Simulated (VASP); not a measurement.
# CuO (Cc) in VASP: single point with HSE06

Aim: the single point of CuO with HSE06.

All numbers are computed with VASP 6.6.1; they aren't measurements. Logs are shortened: lines on timing, memory, paths and dates and some standing lists are left out, and cuts for length are marked.

## 1. The cell of the first run

Symmetry: Cc, No. 9, monoclinic system. Conventional cell: a = 4.693 Å, b = 3.428 Å, c = 5.137 Å, α = 90.00°, β = 99.55°, γ = 90.00°. Within 2.5 Å of Cu (site symmetry 1) lie 4 O at 1.89 to 2.04 Å. Within 2.5 Å of O (site symmetry 1) lie 4 Cu at 1.89 to 2.04 Å.

## 2. Single point, HSE06, collinear spin

POSCAR

```
CuO
1.0
    2.3463500000     -1.7141500000      0.0000000000
    2.3463500000      1.7141500000      0.0000000000
   -0.8519200000      0.0000000000      5.0658700000
Cu O
2 2
Direct
    0.0033000000      0.4967000000      0.0000000000
    0.4967000000      0.0033000000      0.5000000000
    0.5719000000      0.4073000000      0.2602000000
    0.4073000000      0.5719000000      0.7602000000
```

INCAR.step1

```
ALGO = Normal ; EDIFF = 1E-5
ENCUT = 520 ; GGA = PE
ISIF = 2 ; ISMEAR = -1
ISPIN = 2 ; KPAR = 4
LASPH = T ; LCHARG = F
LMAXMIX = 4 ; LORBIT = 11
LREAL = F ; LWAVE = T
MAGMOM = 1 1 0 0 ; NBANDS = 29
NELM = 150 ; PREC = Accurate
SIGMA = 0.02
```

INCAR.step2

```
ALGO = Normal ; EDIFF = 1E-7
ENCUT = 520 ; GGA = PE
HFSCREEN = 0.2079 ; ISIF = 2
ISMEAR = -1 ; ISPIN = 2
ISTART = 1 ; KPAR = 4
LASPH = T ; LCHARG = F
LHFCALC = T ; LMAXMIX = 4
LORBIT = 11 ; LREAL = F
LWAVE = F ; MAGMOM = 1 1 0 0
NBANDS = 29 ; NELM = 150
PREC = Accurate ; PRECFOCK = Normal
SIGMA = 0.02
```

KPOINTS

```
k-points
0
Gamma
  5 5 3
```

Potentials or basis: VASP PAW PBE potentials, release 64 (Cu, O).

On the command line:

```sh
> cat potpaw_PBE.64/Cu/POTCAR potpaw_PBE.64/O/POTCAR > POTCAR
> cp INCAR.step1 INCAR
> mpirun -np 4 vasp_std > vasp.out
> cp INCAR.step2 INCAR
> mpirun -np 4 vasp_std > vasp.out
```

OUTCAR:

```text
EDIFF = 1E-7
   ENCUT = 520
   GGA = PE
   HFSCREEN = 0.2079
   ISIF = 2
   ISMEAR = -1
   ISPIN = 2
   ISTART = 1
   LASPH = T
   LHFCALC = T
   LORBIT = 11
   LREAL = F
   NELM = 150
   PREC = Accurate
   PRECFOCK = Normal

 ion  position               nearest neighbor table
   1  0.003  0.497  0.000-   4 1.89   3 1.96   4 1.96   3 2.04
   2  0.497  0.003  0.500-   3 1.89   4 1.96   3 1.96   4 2.04
   3  0.572  0.407  0.260-   2 1.89   1 1.96   2 1.96   1 2.04
   4  0.407  0.572  0.760-   1 1.89   2 1.96   1 1.96   2 2.04

  LATTYP: Found a base centered monoclinic cell.
 ALAT       =     4.6927000000
 B/A-ratio  =     0.7305602318
 C/A-ratio  =     1.0946797482
 COS(beta)  =    -0.1658398665

  Lattice vectors:

 A1 = (   2.3463500000,  -1.7141500000,   0.0000000000)
 A2 = (   2.3463500000,   1.7141500000,   0.0000000000)
 A3 = (  -0.8519200000,   0.0000000000,   5.0658700000)

Analysis of symmetry for initial positions (statically):
=====================================================================
 Subroutine PRICEL returns:
 Original cell was already a primitive cell.

 Routine SETGRP: Setting up the symmetry group for a
 base centered monoclinic supercell.

 Subroutine GETGRP returns: Found  2 space group operations
 (whereof  1 operations were pure point group operations)
 out of a pool of  4 trial point group operations.

The static configuration has the point symmetry C_1 .
 The point group associated with its full space group is C_1h.

Analysis of symmetry for dynamics (positions and initial velocities):
=====================================================================
 Subroutine PRICEL returns:
 Original cell was already a primitive cell.

 Routine SETGRP: Setting up the symmetry group for a
 base centered monoclinic supercell.

 Subroutine GETGRP returns: Found  2 space group operations
 (whereof  1 operations were pure point group operations)
 out of a pool of  4 trial point group operations.

The dynamic configuration has the point symmetry C_1 .
 The point group associated with its full space group is C_1h.

Analysis of structural, dynamic, and magnetic symmetry:
=====================================================================
 Subroutine PRICEL returns:
 Original cell was already a primitive cell.

 Routine SETGRP: Setting up the symmetry group for a
 base centered monoclinic supercell.

 Subroutine GETGRP returns: Found  2 space group operations
 (whereof  1 operations were pure point group operations)
 out of a pool of  4 trial point group operations.

The overall configuration has the point symmetry C_1 .
 The point group associated with its full space group is C_1h.

 Subroutine INISYM returns: Found  2 space group operations
 (whereof  1 operations are pure point group operations),
 and found     1 'primitive' translations

----------------------------------------------------------------------------------------

                                     Primitive cell

  volume of cell :      40.7498

  direct lattice vectors                    reciprocal lattice vectors
     2.346350000 -1.714150000  0.000000000     0.213096938 -0.291689759  0.035836203
     2.346350000  1.714150000  0.000000000     0.213096938  0.291689759  0.035836203
    -0.851920000  0.000000000  5.065870000     0.000000000  0.000000000  0.197399460

  length of vectors
     2.905799123  2.905799123  5.137003654     0.363011644  0.363011644  0.197399460

  position of ions in fractional coordinates (direct lattice)
     0.003300000  0.496700000  0.000000000
     0.496700000  0.003300000  0.500000000
     0.571900000  0.407300000  0.260200000
     0.407300000  0.571900000  0.760200000

  ion indices of the primitive-cell ions
   primitive index   ion index
                 1           1
                 2           2
                 3           3
                 4           4

----------------------------------------------------------------------------------------

 KPOINTS: k-points

Automatic generation of k-mesh.
 Grid dimensions read from file:
 generate k-points for:    5    5    3

 Generating k-lattice:

  Cartesian coordinates                     Fractional coordinates (reciprocal lattice)
     0.042619388 -0.058337952  0.007167241     0.200000000 -0.000000000  0.000000000
     0.042619388  0.058337952  0.007167241    -0.000000000  0.200000000  0.000000000
     0.000000000  0.000000000  0.065799820     0.000000000  0.000000000  0.333333333

  Length of vectors
     0.072602329  0.072602329  0.065799820

  Shift w.r.t. Gamma in fractional coordinates (k-lattice)
     0.000000000  0.000000000  0.000000000

 Subroutine IBZKPT returns following result:
 ===========================================

 Found     24 irreducible k-points:

 Following reciprocal coordinates:
            Coordinates               Weight
  0.000000  0.000000  0.000000      1.000000
  0.200000 -0.000000 -0.000000      4.000000
  0.400000  0.000000 -0.000000      4.000000
  0.200000  0.200000 -0.000000      2.000000
  0.400000  0.200000 -0.000000      4.000000
 -0.400000  0.200000  0.000000      4.000000
[... 16 lines left out ...]
 -0.200000 -0.400000  0.333333      4.000000
 -0.200000 -0.200000  0.333333      2.000000
   k-points           NKPTS =     24   k-points in BZ     NKDIM =     75   number of bands    NBANDS=     29
   number of dos      NEDOS =    301   number of ions     NIONS =      4
   total plane-waves  NPLWV =  23040
   dimension x,y,z NGX =    24 NGY =   24 NGZ =   40
   dimension x,y,z NGXF=    48 NGYF=   48 NGZF=   80
   ions per type =               2   2
   NGX,Y,Z   is equivalent  to a cutoff of  13.73, 13.73, 12.94 a.u.
   NGXF,Y,Z  is equivalent  to a cutoff of  27.46, 27.46, 25.89 a.u.
 SYSTEM =  unknown system
   PREC   = accura    normal or accurate (medium, high low for compatibility)
   ISTART =      1    job   : 0-new  1-cont  2-samecut
   ICHARG =      0    charge: 1-file 2-atom 10-const
   ISPIN  =      2    spin polarized calculation?
   LNONCOLLINEAR =      F non collinear calculations
   LSORBIT =      F    spin-orbit coupling
   LASPH  =      T    aspherical Exc in radial PAW
   ENCUT  =  520.0 eV  38.22 Ry    6.18 a.u.   5.40  5.40  9.55*2*pi/ulx,y,z
   NELM   =    150;   NELMIN=  2; NELMDL=  0     # of ELM steps
   EDIFF  = 0.1E-06   stopping-criterion for ELM
   LREAL  =      F    real-space projection
   EDIFFG = 0.1E-05   stopping-criterion for IOM
   NSW    =      0    number of steps for IOM
   IBRION =     -1    ionic relax: 0-MD 1-quasi-New 2-CG
   NFREE  =      0    steps in history (QN), initial steepest desc. (CG)
   ISIF   =      2    stress and relaxation
   ISYM   =      3    0-nonsym 1-usesym 2-fastsym
   POTIM  = 0.5000    time-step for ionic-motion
   TEBEG  =    0.0;   TEEND  =   0.0 temperature during run
   PSTRESS=    0.0 pullay stress
   NELECT =      34.0000    total number of electrons
   NUPDOWN=      -1.0000    fix difference up-down
   EMIN   =  10.00;   EMAX   =-10.00  energy-range for DOS
   EFERMI =   0.00;   METHOD = LEGACY
   ISMEAR =    -1;   SIGMA  =   0.02  broadening in eV -4-tet -1-fermi 0-gaus
   EFERMI_NEDOS =   21; number of points for ismear=-14 and -15
   IALGO  =     38    algorithm
   IMIX   =      1    mixing-type and parameters
     AMIX     =   0.40;   BMIX     =  1.00
     AMIX_MAG =   1.60;   BMIX_MAG =  1.00
  volume/ion in A,a.u.               =      10.19        68.75
  Fermi-wavevector in a.u.,A,eV,Ry     =   1.541201  2.912447 32.317921  2.375300
  Thomas-Fermi vector in A             =   2.647180
   LORBIT       =     11    0 simple, 1 ext, 2 COOP (PROOUT), +10 PAW based schemes
   GGA     = PE    functional components
   LHFCALC =     T    Hartree Fock is set to
   PRECFOCK=normal    Normal, Fast or Accurate (Low or Medium for compatibility)
   ENCUT4O =  -1.0   cutoff for four orbital integrals eV
   NKREDX  =     1    reduce k-point grid by
   NKREDY  =     1    reduce k-point grid by
   NKREDZ  =     1    reduce k-point grid by
   AEXX    =    0.2500 exact exchange contribution
   HFSCREEN=    0.2079 screening length (either q_TF or 0.3 A-1)
   HFSCREENC=   0.2079 screening length for correlation (either q_TF or 0.3 A-1)
   ENCUTFOCK=  -1.0 apply spherical cutoff to Coloumb kernel
   IVDW    =     0    specifies the selected vdW correction
   LEPSILON=     F    determine dielectric tensor
   LRPA    =     F    only Hartree local field effects (RPA)
 spin polarized calculation
  energy-cutoff  :      520.00
  volume of cell :       40.75
 maximum number of plane-waves:      1129
 NGX is ok and might be reduce to    24

 number of electron      34.0000000 magnetization       2.0001742

 Free energy of the ion-electron system (eV)
  ---------------------------------------------------
  ext. energy  EPLUGINS =         0.00000000
  ---------------------------------------------------
  free energy    TOTEN  =       -23.99790941 eV

  energy without entropy =      -23.99790941  energy(sigma->0) =      -23.99790941

 E-fermi :   4.7725     XC(G=0):  -9.6853

 val. band max:        4.3512952803   @ k =   0.0000   0.0000   0.0000
 cond. band min:       6.5190586426   @ k =  -0.4000   0.4000   0.0000
 fundamental gap:      2.1677633623
 Fermi energy:         4.7725409239

 spin component 1

 k-point     1 :       0.0000    0.0000    0.0000
  band No.  band energies     occupation
      1     -16.8715      1.00000
      2     -15.4975      1.00000
      3      -4.2656      1.00000
      4      -3.0305      1.00000
      5      -2.6467      1.00000
      6      -0.8618      1.00000
[... 21 lines left out ...]
     28      25.3907      0.00000
     29      26.9383      0.00000

 k-point     2 :       0.2000   -0.0000   -0.0000
  band No.  band energies     occupation
      1     -16.6106      1.00000
      2     -15.4254      1.00000
      3      -3.8737      1.00000
      4      -2.9632      1.00000
      5      -2.6190      1.00000
      6      -1.4087      1.00000
[... 696 lines left out ...]
 k-point    24 :      -0.2000   -0.2000    0.3333
  band No.  band energies     occupation
      1     -16.2758      1.00000
      2     -15.6308      1.00000
      3      -3.3002      1.00000
      4      -3.1244      1.00000
      5      -2.1727      1.00000
      6      -1.1447      1.00000
[... 21 lines left out ...]
     28      24.7183      0.00000
     29      27.5212      0.00000
 Fermi energy:         4.7725409239

 spin component 2

 k-point     1 :       0.0000    0.0000    0.0000
  band No.  band energies     occupation
      1     -16.2678      1.00000
      2     -14.7905      1.00000
      3      -3.7933      1.00000
      4      -0.7185      1.00000
      5      -0.5490      1.00000
      6      -0.1690      1.00000
[... 21 lines left out ...]
     28      25.5467      0.00000
     29      27.0215      0.00000

 k-point     2 :       0.2000   -0.0000   -0.0000
  band No.  band energies     occupation
      1     -15.9876      1.00000
      2     -14.6994      1.00000
      3      -3.3560      1.00000
      4      -1.0344      1.00000
      5      -0.6821      1.00000
      6      -0.3288      1.00000
[... 696 lines left out ...]
 k-point    24 :      -0.2000   -0.2000    0.3333
  band No.  band energies     occupation
      1     -15.6273      1.00000
      2     -14.9174      1.00000
      3      -2.4168      1.00000
      4      -0.7535      1.00000
      5      -0.7392      1.00000
      6      -0.6019      1.00000
[... 21 lines left out ...]
     28      24.9102      0.00000
     29      27.6862      0.00000

------------------------ aborting loop because EDIFF is reached ----------------------------------------

  FORCE on cell =-STRESS in cart. coord.  units (eV):
  Direction    XX          YY          ZZ          XY          YZ          ZX
  --------------------------------------------------------------------------------------
  -------------------------------------------------------------------------------------
  Total        0.4915212      0.6014184      0.4944747      0.0000000      0.0000000     -0.1776261
  in kB       19.3253399     23.6462160     19.4414653      0.0000000      0.0000000     -6.9837987
  external PRESSURE =      20.8043404 kB  Pullay stress =       0.0000000 kB

 VOLUME and BASIS-vectors are now :
 -----------------------------------------------------------------------------
  energy-cutoff  :      520.00
  volume of cell :       40.75
      direct lattice vectors                 reciprocal lattice vectors
     2.346350000 -1.714150000  0.000000000     0.213096938 -0.291689759  0.035836203
     2.346350000  1.714150000  0.000000000     0.213096938  0.291689759  0.035836203
    -0.851920000  0.000000000  5.065870000     0.000000000  0.000000000  0.197399460

 POSITION                                       TOTAL-FORCE (eV/Angst)
 -----------------------------------------------------------------------------------
      1.17318      0.84576      0.00000        -0.792334      0.233754      0.704273
      0.74722     -0.84576      2.53294        -0.792334     -0.233754      0.704273
      2.07588     -0.28215      1.31814         0.792334      0.202902     -0.704273
      1.64992      0.28215      3.85107         0.792334     -0.202902     -0.704273
 -----------------------------------------------------------------------------------
    total drift:                                0.000158     -0.000000      0.000599

  FREE ENERGIE OF THE ION-ELECTRON SYSTEM (eV)
  ---------------------------------------------------
  free  energy   TOTEN  =       -23.9979094077 eV

  energy  without entropy=      -23.9979094077  energy(sigma->0) =      -23.99790941

 total charge

# of ion       s       p       d       tot
------------------------------------------
    1        0.379   0.405   9.065   9.849
    2        0.379   0.405   9.065   9.849
    3        1.557   3.491   0.000   5.048
    4        1.557   3.491   0.000   5.048
--------------------------------------------------
tot          3.872   7.792  18.130  29.794

 magnetization (x)

# of ion       s       p       d       tot
------------------------------------------
    1       -0.010  -0.002   0.723   0.711
    2       -0.010  -0.002   0.723   0.711
    3        0.022   0.246   0.000   0.268
    4        0.022   0.246   0.000   0.268
--------------------------------------------------
tot          0.025   0.488   1.445   1.958
```

Wall time 90 min (4 MPI ranks of Intel Xeon Platinum 8259CL at 2.50GHz (Skylake/Cascade Lake), shared host); peak memory 0.32 GiB.

What came out:

* Free energy: -23.9979 eV
* Pressure: 2.1 GPa
* Largest force: 1.086 eV/Å
* Band gap on the k mesh: 2.17 eV (least direct gap 2.21 eV)
* Net moment: 2.00 μB per cell
* Site moments: Cu +0.71; O +0.27 μB
* Valence electrons inside the program's atomic spheres: Cu 9.85; O 5.05

Forces on the atoms (eV/Å):
```
Cu  -0.792  0.234  0.704
Cu  -0.792 -0.234  0.704
O    0.792  0.203 -0.704
O    0.792 -0.203 -0.704
```

Caveat: the k points lie up to 0.46 Å⁻¹ apart; the PAW data sets were made with another functional, which shifts forces and pressure a little.
